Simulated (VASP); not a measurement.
# SrIBr in VASP: further runs

SrIBr is run at these levels: PBE+D3(BJ); tasks: single point.

Program: VASP 6.6.1. These are calculated values, not measurements. Logs are shortened: lines on timing, memory, paths and dates and some standing lists are left out, and cuts for length are marked.

**1. The cell of the first run**

The cell holds a slab with vacuum, 3 atoms: a = 4.425 Å, b = 4.425 Å, c = 32.000 Å, α = 90.00°, β = 90.00°, γ = 120.00°.

**2. Single point, PBE+D3(BJ)**

File INCAR:

```
PREC     = Accurate       # precision mode
ENCUT    = 520            # plane-wave cutoff, eV
EDIFF    = 1E-6           # SCF threshold, eV
ISMEAR   = 0              # smearing method
SIGMA    = 0.02           # smearing width, eV
LREAL    = F              # projectors in reciprocal space
LASPH    = T              # aspherical terms in the spheres
NELM     = 100            # most SCF steps
ALGO     = Normal         # electronic algorithm
ISIF     = 2              # what is computed and relaxed
LWAVE    = F              # write WAVECAR
LCHARG   = F              # write CHGCAR
LDIPOL   = T            
IDIPOL   = 3            
DIPOL    = 0.5 0.5 0.500
GGA      = PE             # functional
IVDW     = 12             # dispersion correction
NBANDS   = 19             # bands
```

File KPOINTS:

```
Automatic mesh
0
Gamma
  6 6 1
```

File POSCAR:

```
SrIBr
1.0
    4.4245623446      0.0000000000      0.0000000000
   -2.2122811723      3.8317833910      0.0000000000
    0.0000000000      0.0000000000     32.0000000000
Sr Br I
1 1 1
Direct
    0.0000000000      0.0000000000      0.5034294504
    0.3333333333      0.6666666667      0.5578958251
    0.3333333333      0.6666666667      0.4386747245
```

Potentials or basis: VASP PAW PBE potentials, release 64 (Sr_sv, Br, I).

Command:

```console
cat potpaw_PBE.64/Sr_sv/POTCAR potpaw_PBE.64/Br/POTCAR potpaw_PBE.64/I/POTCAR > POTCAR
mpirun -np 1 vasp_std > vasp.out
```

OUTCAR:

```text
PREC = Accurate
   ENCUT = 520
   EDIFF = 1E-6
   ISMEAR = 0
   LREAL = F
   LASPH = T
   NELM = 100
   ISIF = 2
   GGA = PE
   IVDW = 12
 IVDW          = 12

 ion  position               nearest neighbor table
   1  0.000  0.000  0.503-   2 3.09   2 3.09   2 3.09   3 3.29   3 3.29   3 3.29
   2  0.333  0.667  0.558-   1 3.09   1 3.09   1 3.09
   3  0.333  0.667  0.439-   1 3.29   1 3.29   1 3.29

  LATTYP: Found a hexagonal cell.
 ALAT       =     4.4245623446
 C/A-ratio  =     7.2323537353

  Lattice vectors:

 A1 = (   4.4245623446,   0.0000000000,   0.0000000000)
 A2 = (  -2.2122811723,   3.8317833910,   0.0000000000)
 A3 = (   0.0000000000,   0.0000000000,  32.0000000000)

Analysis of symmetry for initial positions (statically):
=====================================================================
 Subroutine PRICEL returns:
 Original cell was already a primitive cell.

 Routine SETGRP: Setting up the symmetry group for a
 hexagonal supercell.

 Subroutine GETGRP returns: Found  6 space group operations
 (whereof  6 operations were pure point group operations)
 out of a pool of 24 trial point group operations.

The static configuration has the point symmetry C_3v.

Analysis of symmetry for dynamics (positions and initial velocities):
=====================================================================
 Subroutine PRICEL returns:
 Original cell was already a primitive cell.

 Routine SETGRP: Setting up the symmetry group for a
 hexagonal supercell.

 Subroutine GETGRP returns: Found  6 space group operations
 (whereof  6 operations were pure point group operations)
 out of a pool of 24 trial point group operations.

The dynamic configuration has the point symmetry C_3v.

 Subroutine INISYM returns: Found  6 space group operations
 (whereof  6 operations are pure point group operations),
 and found     1 'primitive' translations

----------------------------------------------------------------------------------------

                                     Primitive cell

  volume of cell :     542.5269

  direct lattice vectors                    reciprocal lattice vectors
     4.424562345  0.000000000  0.000000000     0.226011054  0.130487543  0.000000000
    -2.212281172  3.831783391  0.000000000     0.000000000  0.260975086  0.000000000
     0.000000000  0.000000000 32.000000000     0.000000000  0.000000000  0.031250000

  length of vectors
     4.424562345  4.424562345 32.000000000     0.260975086  0.260975086  0.031250000

  position of ions in fractional coordinates (direct lattice)
     0.000000000  0.000000000  0.503429450
     0.333333333  0.666666667  0.557895825
     0.333333333  0.666666667  0.438674724

  ion indices of the primitive-cell ions
   primitive index   ion index
                 1           1
                 2           2
                 3           3

----------------------------------------------------------------------------------------

 KPOINTS: Automatic mesh

Automatic generation of k-mesh.
 Grid dimensions read from file:
 generate k-points for:    6    6    1

 Generating k-lattice:

  Cartesian coordinates                     Fractional coordinates (reciprocal lattice)
     0.037668509  0.021747924  0.000000000     0.166666667 -0.000000000  0.000000000
     0.000000000  0.043495848  0.000000000     0.000000000  0.166666667  0.000000000
     0.000000000  0.000000000  0.031250000     0.000000000  0.000000000  1.000000000

  Length of vectors
     0.043495848  0.043495848  0.031250000

  Shift w.r.t. Gamma in fractional coordinates (k-lattice)
     0.000000000  0.000000000  0.000000000

 Subroutine IBZKPT returns following result:
 ===========================================

 Found      7 irreducible k-points:

 Following reciprocal coordinates:
            Coordinates               Weight
  0.000000  0.000000  0.000000      1.000000
  0.166667  0.000000  0.000000      6.000000
  0.333333 -0.000000  0.000000      6.000000
  0.500000  0.000000  0.000000      3.000000
  0.166667  0.166667  0.000000      6.000000
  0.333333  0.166667  0.000000     12.000000
  0.333333  0.333333  0.000000      2.000000
   k-points           NKPTS =      7   k-points in BZ     NKDIM =      7   number of bands    NBANDS=     19
   number of dos      NEDOS =    301   number of ions     NIONS =      3
   total plane-waves  NPLWV = 311040
   dimension x,y,z NGX =    36 NGY =   36 NGZ =  240
   dimension x,y,z NGXF=    72 NGYF=   72 NGZF=  480
   ions per type =               1   1   1
   NGX,Y,Z   is equivalent  to a cutoff of  13.53, 13.53, 12.47 a.u.
   NGXF,Y,Z  is equivalent  to a cutoff of  27.05, 27.05, 24.94 a.u.
 SYSTEM =  unknown system
   PREC   = accura    normal or accurate (medium, high low for compatibility)
   ISTART =      0    job   : 0-new  1-cont  2-samecut
   ICHARG =      2    charge: 1-file 2-atom 10-const
   ISPIN  =      1    spin polarized calculation?
   LNONCOLLINEAR =      F non collinear calculations
   LSORBIT =      F    spin-orbit coupling
   LASPH  =      T    aspherical Exc in radial PAW
   ENCUT  =  520.0 eV  38.22 Ry    6.18 a.u.   8.23  8.23 59.50*2*pi/ulx,y,z
   NELM   =    100;   NELMIN=  2; NELMDL= -5     # of ELM steps
   EDIFF  = 0.1E-05   stopping-criterion for ELM
   LREAL  =      F    real-space projection
   EDIFFG = 0.1E-04   stopping-criterion for IOM
   NSW    =      0    number of steps for IOM
   IBRION =     -1    ionic relax: 0-MD 1-quasi-New 2-CG
   NFREE  =      0    steps in history (QN), initial steepest desc. (CG)
   ISIF   =      2    stress and relaxation
   ISYM   =      2    0-nonsym 1-usesym 2-fastsym
   POTIM  = 0.5000    time-step for ionic-motion
   TEBEG  =    0.0;   TEEND  =   0.0 temperature during run
   PSTRESS=    0.0 pullay stress
   NELECT =      24.0000    total number of electrons
   NUPDOWN=      -1.0000    fix difference up-down
   EMIN   =  10.00;   EMAX   =-10.00  energy-range for DOS
   EFERMI =   0.00;   METHOD = LEGACY
   ISMEAR =     0;   SIGMA  =   0.02  broadening in eV -4-tet -1-fermi 0-gaus
   EFERMI_NEDOS =   21; number of points for ismear=-14 and -15
   IALGO  =     38    algorithm
   IMIX   =      4    mixing-type and parameters
     AMIX     =   0.40;   BMIX     =  1.00
     AMIX_MAG =   1.60;   BMIX_MAG =  1.00
  volume/ion in A,a.u.               =     180.84      1220.38
  Fermi-wavevector in a.u.,A,eV,Ry     =   0.578991  1.094134  4.561082  0.335230
  Thomas-Fermi vector in A             =   1.622518
   LORBIT       =      0    0 simple, 1 ext, 2 COOP (PROOUT), +10 PAW based schemes
   GGA     = PE    functional components
   LHFCALC =     F    Hartree Fock is set to
   AEXX    =    0.0000 exact exchange contribution
   IVDW    =    12    specifies the selected vdW correction
   LEPSILON=     F    determine dielectric tensor
   LRPA    =     F    only Hartree local field effects (RPA)
 non-spin polarized calculation
 Gauss-broadening in eV      SIGMA  =   0.02
  energy-cutoff  :      520.00
  volume of cell :      542.53
 maximum number of plane-waves:     14645
 NGX is ok and might be reduce to    36
   NGX = 17   NGY = 17   NGZ =119

 dipolmoment           0.000000      0.000000      0.000383 electrons x Angstroem

 number of electron      23.9999997 magnetization

 dipolmoment           0.000000      0.000000     -0.014286 electrons x Angstroem

 Free energy of the ion-electron system (eV)
  ---------------------------------------------------
  ext. energy  EPLUGINS =         0.00000000
  ---------------------------------------------------
  free energy    TOTEN  =       -10.22879397 eV

  energy without entropy =      -10.22879397  energy(sigma->0) =      -10.22879397

 E-fermi :  -5.0580     XC(G=0):  -1.9991

 val. band max:       -5.2120353543   @ k =   0.0000   0.0000   0.0000
 cond. band min:      -1.5845054752   @ k =   0.5000   0.0000   0.0000
 fundamental gap:      3.6275298790
 Fermi energy:        -5.0580191965

 k-point     1 :       0.0000    0.0000    0.0000
  band No.  band energies     occupation
      1     -39.2735      2.00000
      2     -21.3482      2.00000
      3     -21.2691      2.00000
      4     -21.2691      2.00000
      5     -18.5341      2.00000
      6     -15.9438      2.00000
      7      -7.5047      2.00000
      8      -6.5122      2.00000
      9      -6.5122      2.00000
     10      -5.6918      2.00000
     11      -5.2120      2.00000
     12      -5.2120      2.00000
     13      -1.3048      0.00000
     14      -0.3033      0.00000
     15       0.2095      0.00000
     16       0.2095      0.00000
     17       0.6039      0.00000
     18       0.6629      0.00000
     19       0.6629      0.00000

 k-point     2 :       0.1667    0.0000    0.0000
  band No.  band energies     occupation
      1     -39.2717      2.00000
      2     -21.3441      2.00000
      3     -21.3040      2.00000
      4     -21.2770      2.00000
      5     -18.5041      2.00000
      6     -15.8961      2.00000
      7      -7.3812      2.00000
      8      -6.7994      2.00000
      9      -6.5427      2.00000
     10      -5.7619      2.00000
     11      -5.6063      2.00000
     12      -5.3177      2.00000
     13      -1.0740      0.00000
     14      -0.2583      0.00000
     15       0.2813      0.00000
     16       0.4043      0.00000
     17       0.4147      0.00000
     18       0.9750      0.00000
     19       1.4632      0.00000

 k-point     3 :       0.3333   -0.0000    0.0000
  band No.  band energies     occupation
      1     -39.2682      2.00000
      2     -21.4283      2.00000
      3     -21.2929      2.00000
      4     -21.2753      2.00000
      5     -18.4527      2.00000
      6     -15.7942      2.00000
      7      -7.3294      2.00000
      8      -7.0771      2.00000
      9      -6.6137      2.00000
     10      -6.4722      2.00000
     11      -5.6001      2.00000
     12      -5.4978      2.00000
     13      -1.4649      0.00000
     14       0.3228      0.00000
     15       0.8711      0.00000
     16       1.0103      0.00000
     17       1.0452      0.00000
     18       1.5366      0.00000
     19       2.0624      0.00000

 k-point     4 :       0.5000    0.0000    0.0000
  band No.  band energies     occupation
      1     -39.2665      2.00000
      2     -21.4746      2.00000
      3     -21.3008      2.00000
      4     -21.2539      2.00000
      5     -18.4309      2.00000
      6     -15.7399      2.00000
      7      -7.5177      2.00000
      8      -6.9887      2.00000
      9      -6.7632      2.00000
     10      -6.6536      2.00000
     11      -5.5802      2.00000
     12      -5.5752      2.00000
     13      -1.5845      0.00000
     14       0.5324      0.00000
     15       1.0291      0.00000
     16       1.4565      0.00000
     17       1.5619      0.00000
     18       1.7553      0.00000
     19       2.0898      0.00000

 k-point     5 :       0.1667    0.1667    0.0000
  band No.  band energies     occupation
      1     -39.2691      2.00000
      2     -21.3977      2.00000
      3     -21.2974      2.00000
      4     -21.2846      2.00000
      5     -18.4643      2.00000
      6     -15.8205      2.00000
      7      -7.2189      2.00000
      8      -7.0903      2.00000
      9      -6.6606      2.00000
     10      -6.2240      2.00000
     11      -5.6611      2.00000
     12      -5.5153      2.00000
     13      -1.2899      0.00000
     14       0.3008      0.00000
     15       0.4870      0.00000
     16       0.8486      0.00000
     17       1.0339      0.00000
     18       1.3347      0.00000
     19       2.0502      0.00000

 k-point     6 :       0.3333    0.1667    0.0000
  band No.  band energies     occupation
      1     -39.2665      2.00000
      2     -21.4555      2.00000
      3     -21.3214      2.00000
      4     -21.2538      2.00000
      5     -18.4300      2.00000
      6     -15.7399      2.00000
      7      -7.3687      2.00000
      8      -6.9997      2.00000
      9      -6.8648      2.00000
     10      -6.5512      2.00000
     11      -5.8517      2.00000
     12      -5.5797      2.00000
     13      -1.3609      0.00000
     14       0.7620      0.00000
     15       0.9082      0.00000
     16       1.3185      0.00000
     17       1.5761      0.00000
     18       1.7621      0.00000
     19       2.3084      0.00000

 k-point     7 :       0.3333    0.3333    0.0000
  band No.  band energies     occupation
      1     -39.2656      2.00000
      2     -21.4529      2.00000
      3     -21.3522      2.00000
      4     -21.2431      2.00000
      5     -18.4188      2.00000
      6     -15.7120      2.00000
      7      -7.1812      2.00000
      8      -7.1475      2.00000
      9      -6.9427      2.00000
     10      -6.4798      2.00000
     11      -6.2433      2.00000
     12      -5.5872      2.00000
     13      -1.0730      0.00000
     14       0.4562      0.00000
     15       1.2895      0.00000
     16       1.5649      0.00000
     17       1.5823      0.00000
     18       2.0056      0.00000
     19       2.6444      0.00000

------------------------ aborting loop because EDIFF is reached ----------------------------------------

 vacuum level on the upper side and lower side of the slab       (xc-potential included)        -0.081         0.069

 Edisp (eV)   -0.52988

 E8    (eV) :    -0.2616

  FORCE on cell =-STRESS in cart. coord.  units (eV):
  Direction    XX          YY          ZZ          XY          YZ          ZX
  --------------------------------------------------------------------------------------
  -------------------------------------------------------------------------------------
  Total       0.05889     0.05889     0.05667    -0.00000     0.00000     0.00000
  in kB       0.17392     0.17392     0.16737    -0.00000     0.00000     0.00000
  external pressure =        0.17 kB  Pullay stress =        0.00 kB

 VOLUME and BASIS-vectors are now :
 -----------------------------------------------------------------------------
  energy-cutoff  :      520.00
  volume of cell :      542.53
      direct lattice vectors                 reciprocal lattice vectors
     4.424562345  0.000000000  0.000000000     0.226011054  0.130487543  0.000000000
    -2.212281172  3.831783391  0.000000000     0.000000000  0.260975086  0.000000000
     0.000000000  0.000000000 32.000000000     0.000000000  0.000000000  0.031250000

 POSITION                                       TOTAL-FORCE (eV/Angst)
 -----------------------------------------------------------------------------------
      0.00000      0.00000     16.10974         0.000000      0.000000      0.002959
     -0.00000      2.55452     17.85267         0.000000     -0.000000      0.014589
     -0.00000      2.55452     14.03759        -0.000000     -0.000000     -0.017548
 -----------------------------------------------------------------------------------
    total drift:                                0.000000     -0.000000     -0.000484

  FREE ENERGIE OF THE ION-ELECTRON SYSTEM (eV)
  ---------------------------------------------------
  free  energy   TOTEN  =       -10.7586721399 eV

  energy  without entropy=      -10.7586721399  energy(sigma->0) =      -10.75867214

 vacuum level on the upper side and lower side of the slab         1.532         1.684
```

It took 1.8 min on 1 thread of AMD EPYC 9R45 (Zen 5), shared host; peak memory 0.67 GiB.

Results:

```
Free energy                : -10.7587 eV
Largest force              : 0.018 eV/Å
Band gap on the k mesh     : 3.63 eV (least direct gap 3.91 eV)
Dispersion energy per atom : -0.177 eV
```

Forces on the atoms (eV/Å):
```
Sr   0.000  0.000  0.003
Br   0.000  0.000  0.015
I    0.000  0.000 -0.018
```

Levels at points of the mesh, in eV from the valence-band top:
```tsv
k point	band 9	band 10	band 11	band 12	band 13	band 14	band 15	band 16
(0.00, 0.00, 0.00)	-1.30	-0.48	0.00	0.00	3.91	4.91	5.42	5.42
(0.50, 0.00, 0.00)	-1.55	-1.44	-0.37	-0.36	3.63	5.74	6.24	6.67
```

Caveat: spin-orbit coupling is left out, which moves the levels of the heavy elements.

[end of part 1 of 2]
